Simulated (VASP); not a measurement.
# Te2W in VASP: single point with PBEsol+D4

Aim: the single point of Te2W with PBEsol+D4.

All numbers are computed with VASP 6.6.1; they aren't measurements. Logs are shortened: lines on timing, memory, paths and dates and some standing lists are left out, and cuts for length are marked.

**1. The cell of the first run**

The cell holds a slab with vacuum, 3 atoms: a = 3.492 Å, b = 3.492 Å, c = 24.300 Å, α = 90.00°, β = 90.00°, γ = 120.00°.

**2. Single point, PBEsol+D4**

Contents of INCAR:

```
PREC = Accurate
ENCUT = 400
EDIFF = 1E-6
ISMEAR = 0
SIGMA = 0.04
LREAL = False
LASPH = True
NELM = 120
ALGO = Normal
ISIF = 2
LWAVE = False
LCHARG = False
LDIPOL = True
IDIPOL = 3
DIPOL = 0.5 0.5 0.389
GGA = PS
IVDW = 13
NBANDS = 20
GGA_COMPAT = False
NELMDL = -8
```

Contents of KPOINTS:

```
regular mesh
0
Gamma
  12 12 1
```

Contents of POSCAR:

```
Te2W
1.0
    3.4915253030      0.0000000000      0.0000000000
   -1.7457626515      3.0237496104      0.0000000000
    0.0000000000      0.0000000000     24.3000000000
Te W
2 1
Direct
    0.6666666667      0.3333333333      0.3148474382
    0.6666666667      0.3333333333      0.4638194303
    0.3333333333      0.6666666667      0.3892092243
```

Potentials or basis: VASP PAW PBE potentials, release 64 (Te, W_sv).

Launch:

```
$ cat potpaw_PBE.64/Te/POTCAR potpaw_PBE.64/W_sv/POTCAR > POTCAR
$ mpirun -np 1 vasp_std > vasp.out
```

OUTCAR:

```text
PREC = Accurate
   ENCUT = 400
   EDIFF = 1E-6
   ISMEAR = 0
   LREAL = False
   LASPH = True
   NELM = 120
   ISIF = 2
   GGA = PS
   IVDW = 13
   NELMDL = -8

 ion  position               nearest neighbor table
   1  0.667  0.333  0.315-   3 2.71   3 2.71   3 2.71   2 3.62
   2  0.667  0.333  0.464-   3 2.71   3 2.71   3 2.71   1 3.62
   3  0.333  0.667  0.389-   1 2.71   1 2.71   1 2.71   2 2.71   2 2.71   2 2.71

  LATTYP: Found a hexagonal cell.
 ALAT       =     3.4915253030
 C/A-ratio  =     6.9597089785

  Lattice vectors:

 A1 = (   3.4915253030,   0.0000000000,   0.0000000000)
 A2 = (  -1.7457626515,   3.0237496104,   0.0000000000)
 A3 = (   0.0000000000,   0.0000000000,  24.3000000000)

Analysis of symmetry for initial positions (statically):
=====================================================================
 Subroutine PRICEL returns:
 Original cell was already a primitive cell.

 Routine SETGRP: Setting up the symmetry group for a
 hexagonal supercell.

 Subroutine GETGRP returns: Found  6 space group operations
 (whereof  6 operations were pure point group operations)
 out of a pool of 24 trial point group operations.

The static configuration has the point symmetry C_3v.

Analysis of symmetry for dynamics (positions and initial velocities):
=====================================================================
 Subroutine PRICEL returns:
 Original cell was already a primitive cell.

 Routine SETGRP: Setting up the symmetry group for a
 hexagonal supercell.

 Subroutine GETGRP returns: Found  6 space group operations
 (whereof  6 operations were pure point group operations)
 out of a pool of 24 trial point group operations.

The dynamic configuration has the point symmetry C_3v.

 Subroutine INISYM returns: Found  6 space group operations
 (whereof  6 operations are pure point group operations),
 and found     1 'primitive' translations

----------------------------------------------------------------------------------------

                                     Primitive cell

  volume of cell :     256.5472

  direct lattice vectors                    reciprocal lattice vectors
     3.491525303  0.000000000  0.000000000     0.286407777  0.165357607  0.000000000
    -1.745762651  3.023749610  0.000000000     0.000000000  0.330715214  0.000000000
     0.000000000  0.000000000 24.300000000     0.000000000  0.000000000  0.041152263

  length of vectors
     3.491525303  3.491525303 24.300000000     0.330715214  0.330715214  0.041152263

  position of ions in fractional coordinates (direct lattice)
     0.666666667  0.333333333  0.314847438
     0.666666667  0.333333333  0.463819430
     0.333333333  0.666666667  0.389209224

  ion indices of the primitive-cell ions
   primitive index   ion index
                 1           1
                 2           2
                 3           3

----------------------------------------------------------------------------------------

 KPOINTS: regular mesh

Automatic generation of k-mesh.
 Grid dimensions read from file:
 generate k-points for:   12   12    1

 Generating k-lattice:

  Cartesian coordinates                     Fractional coordinates (reciprocal lattice)
     0.023867315  0.013779801  0.000000000     0.083333333  0.000000000  0.000000000
     0.000000000  0.027559601  0.000000000     0.000000000  0.083333333  0.000000000
     0.000000000  0.000000000  0.041152263     0.000000000  0.000000000  1.000000000

  Length of vectors
     0.027559601  0.027559601  0.041152263

  Shift w.r.t. Gamma in fractional coordinates (k-lattice)
     0.000000000  0.000000000  0.000000000

 Subroutine IBZKPT returns following result:
 ===========================================

 Found     19 irreducible k-points:

 Following reciprocal coordinates:
            Coordinates               Weight
  0.000000  0.000000  0.000000      1.000000
  0.083333  0.000000  0.000000      6.000000
  0.166667  0.000000  0.000000      6.000000
  0.250000  0.000000  0.000000      6.000000
  0.333333  0.000000  0.000000      6.000000
  0.416667  0.000000  0.000000      6.000000
[... 11 lines left out ...]
  0.333333  0.250000  0.000000     12.000000
  0.333333  0.333333  0.000000      2.000000
   k-points           NKPTS =     19   k-points in BZ     NKDIM =     19   number of bands    NBANDS=     20
   number of dos      NEDOS =    301   number of ions     NIONS =      3
   total plane-waves  NPLWV =  92160
   dimension x,y,z NGX =    24 NGY =   24 NGZ =  160
   dimension x,y,z NGXF=    48 NGYF=   48 NGZF=  320
   ions per type =               2   1
   NGX,Y,Z   is equivalent  to a cutoff of  11.43, 11.43, 10.95 a.u.
   NGXF,Y,Z  is equivalent  to a cutoff of  22.85, 22.85, 21.89 a.u.
 SYSTEM =  unknown system
   PREC   = accura    normal or accurate (medium, high low for compatibility)
   ISTART =      0    job   : 0-new  1-cont  2-samecut
   ICHARG =      2    charge: 1-file 2-atom 10-const
   ISPIN  =      1    spin polarized calculation?
   LNONCOLLINEAR =      F non collinear calculations
   LSORBIT =      F    spin-orbit coupling
   LASPH  =      T    aspherical Exc in radial PAW
   ENCUT  =  400.0 eV  29.40 Ry    5.42 a.u.   5.69  5.69 39.63*2*pi/ulx,y,z
   NELM   =    120;   NELMIN=  2; NELMDL= -8     # of ELM steps
   EDIFF  = 0.1E-05   stopping-criterion for ELM
   LREAL  =      F    real-space projection
   EDIFFG = 0.1E-04   stopping-criterion for IOM
   NSW    =      0    number of steps for IOM
[... 5 lines left out ...]
   TEBEG  =    0.0;   TEEND  =   0.0 temperature during run
   PSTRESS=    0.0 pullay stress
   NELECT =      26.0000    total number of electrons
   NUPDOWN=      -1.0000    fix difference up-down
   EMIN   =  10.00;   EMAX   =-10.00  energy-range for DOS
   EFERMI =   0.00;   METHOD = LEGACY
   ISMEAR =     0;   SIGMA  =   0.04  broadening in eV -4-tet -1-fermi 0-gaus
   EFERMI_NEDOS =   21; number of points for ismear=-14 and -15
   IALGO  =     38    algorithm
   IMIX   =      4    mixing-type and parameters
     AMIX     =   0.40;   BMIX     =  1.00
     AMIX_MAG =   1.60;   BMIX_MAG =  1.00
  volume/ion in A,a.u.               =      85.52       577.09
  Fermi-wavevector in a.u.,A,eV,Ry     =   0.763268  1.442367  7.926448  0.582577
  Thomas-Fermi vector in A             =   1.862912
   LORBIT       =      0    0 simple, 1 ext, 2 COOP (PROOUT), +10 PAW based schemes
   GGA     = PS    functional components
   LHFCALC =     F    Hartree Fock is set to
   AEXX    =    0.0000 exact exchange contribution
   IVDW    =    13    specifies the selected vdW correction
   LEPSILON=     F    determine dielectric tensor
   LRPA    =     F    only Hartree local field effects (RPA)
 non-spin polarized calculation
 Gauss-broadening in eV      SIGMA  =   0.04
  energy-cutoff  :      400.00
  volume of cell :      256.55
 maximum number of plane-waves:      4688
 NGX is ok and might be reduce to    24
   NGX = 11   NGY = 11   NGZ = 79

 dipolmoment           0.000000      0.000000      0.000038 electrons x Angstroem

 number of electron      25.9999997 magnetization

 dipolmoment           0.000000      0.000000     -0.000449 electrons x Angstroem

 Free energy of the ion-electron system (eV)
  ---------------------------------------------------
  ext. energy  EPLUGINS =         0.00000000
  ---------------------------------------------------
  free energy    TOTEN  =       -21.03555256 eV

  energy without entropy =      -21.03555256  energy(sigma->0) =      -21.03555256

 E-fermi :  -0.8395     XC(G=0):  -3.5291

 val. band max:       -1.0939781266   @ k =   0.3333   0.3333   0.0000
 cond. band min:       0.1149258440   @ k =   0.3333   0.3333   0.0000
 fundamental gap:      1.2089039705
 Fermi energy:        -0.8395485592

 k-point     1 :       0.0000    0.0000    0.0000
  band No.  band energies     occupation
      1     -74.9155      2.00000
      2     -39.1637      2.00000
      3     -39.0825      2.00000
      4     -39.0825      2.00000
      5     -14.3386      2.00000
      6     -13.1245      2.00000
[... 12 lines left out ...]
     19       3.3150      0.00000
     20       3.8171      0.00000

 k-point     2 :       0.0833    0.0000    0.0000
  band No.  band energies     occupation
      1     -74.9152      2.00000
      2     -39.1620      2.00000
      3     -39.0907      2.00000
      4     -39.0844      2.00000
      5     -14.2310      2.00000
      6     -13.0545      2.00000
[... 12 lines left out ...]
     19       3.4384      0.00000
     20       3.9600      0.00000

 k-point     3 :       0.1667    0.0000    0.0000
  band No.  band energies     occupation
      1     -74.9145      2.00000
      2     -39.1574      2.00000
      3     -39.1130      2.00000
      4     -39.0897      2.00000
      5     -13.9176      2.00000
      6     -12.8511      2.00000
[... 12 lines left out ...]
     19       3.7916      0.00000
     20       4.2957      0.00000

 k-point     4 :       0.2500    0.0000    0.0000
  band No.  band energies     occupation
      1     -74.9134      2.00000
      2     -39.1512      2.00000
      3     -39.1433      2.00000
      4     -39.0970      2.00000
      5     -13.4295      2.00000
      6     -12.5374      2.00000
[... 314 lines left out ...]
 k-point    18 :       0.3333    0.2500    0.0000
  band No.  band energies     occupation
      1     -74.9109      2.00000
      2     -39.1827      2.00000
      3     -39.1459      2.00000
      4     -39.1364      2.00000
      5     -11.7774      2.00000
      6     -11.5209      2.00000
[... 12 lines left out ...]
     19       4.5935      0.00000
     20       5.9398      0.00000

 k-point    19 :       0.3333    0.3333    0.0000
  band No.  band energies     occupation
      1     -74.9108      2.00000
      2     -39.1737      2.00000
      3     -39.1599      2.00000
      4     -39.1355      2.00000
      5     -11.6565      2.00000
      6     -11.4457      2.00000
[... 12 lines left out ...]
     19       3.9652      0.00000
     20       6.0197      0.00000

------------------------ aborting loop because EDIFF is reached ----------------------------------------

 vacuum level on the upper side and lower side of the slab       (xc-potential included)        -0.011        -0.004

  DFT-D4 for vdW energy calculation

  Edisp (eV):   -0.68533

  FORCE on cell =-STRESS in cart. coord.  units (eV):
  Direction    XX          YY          ZZ          XY          YZ          ZX
  --------------------------------------------------------------------------------------
  -------------------------------------------------------------------------------------
  Total      -0.52475    -0.52475     0.03430     0.00000     0.00000     0.00000
  in kB      -3.27712    -3.27712     0.21420     0.00000     0.00000     0.00000
  external pressure =       -2.11 kB  Pullay stress =        0.00 kB

 VOLUME and BASIS-vectors are now :
 -----------------------------------------------------------------------------
  energy-cutoff  :      400.00
  volume of cell :      256.55
      direct lattice vectors                 reciprocal lattice vectors
     3.491525303  0.000000000  0.000000000     0.286407777  0.165357607  0.000000000
    -1.745762651  3.023749610  0.000000000     0.000000000  0.330715214  0.000000000
     0.000000000  0.000000000 24.300000000     0.000000000  0.000000000  0.041152263

 POSITION                                       TOTAL-FORCE (eV/Angst)
 -----------------------------------------------------------------------------------
      1.74576      1.00792      7.65079        -0.000000      0.000000     -0.049773
      1.74576      1.00792     11.27081        -0.000000      0.000000     -0.023887
     -0.00000      2.01583      9.45778         0.000000     -0.000000      0.073661
 -----------------------------------------------------------------------------------
    total drift:                                0.000000     -0.000000      0.000083

  FREE ENERGIE OF THE ION-ELECTRON SYSTEM (eV)
  ---------------------------------------------------
  free  energy   TOTEN  =       -21.7208802240 eV

  energy  without entropy=      -21.7208802240  energy(sigma->0) =      -21.72088022

 vacuum level on the upper side and lower side of the slab         3.654         3.662
```

Run time: 2.9 min. Hardware: 1 thread of Intel Xeon 8259CL, shared host; peak memory 0.3 GiB.

What came out:

```
Free energy                : -21.7209 eV
Largest force              : 0.074 eV/Å
Band gap on the k mesh     : 1.21 eV
Dispersion energy per atom : -0.228 eV
```

Forces in eV/Å, atoms in the order of the input:
```
Te   0.000  0.000 -0.050
Te   0.000  0.000 -0.024
W    0.000  0.000  0.074
```

Caveat: the PAW data sets were made with another functional, which shifts forces and pressure a little; spin-orbit coupling is left out, which moves the levels of the heavy elements.
